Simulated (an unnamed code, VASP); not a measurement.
ZnSe: VASP beside the unnamed code

```
CELL_PARAMETERS angstrom
4.10770 0.00000 0.00000
0.00000 4.10770 0.00000
0.00000 0.00000 6.07035
ATOMIC_POSITIONS crystal
Zn 0.00000 0.00000 0.00000
Zn 0.50000 0.50000 0.00000
Se 0.00000 0.50000 0.24628
Se 0.50000 0.00000 0.75372
```

Alike in both runs: task relaxation of cell and atoms; functional PBEsol; dispersion D3(BJ); k mesh 6 × 6 × 4; no spin polarisation.

```csv
,VASP,unnamed code
version,VASP 6.6.1,unnamed code
potentials or method,"VASP PAW PBE potentials, release 64 (Zn, Se), cutoff 600 eV","plane waves, PAW"
occupations,"gaussian, width 0.01 eV",fixed
valence electrons in the cell,36,56
```

VASP gave:

| Quantity | Value |
| --- | --- |
| relaxed volume (Å³/atom) | 20.06 |
| relaxed length of the cell vector where the two differ most in proportion (Å) | 4.970 |

Estimate the unnamed code's values.

relaxed volume (Å³/atom): 19.96; relaxed length of the cell vector where the two differ most in proportion (Å): 4.959.

VASP's potentials were made for PBE, not for PBEsol. VASP's potentials hold 36 valence electrons a cell and the unnamed code's 56, so a difference there can come from the potentials and not from the codes.

Noted on VASP's run: the volume moved by over 15 %.
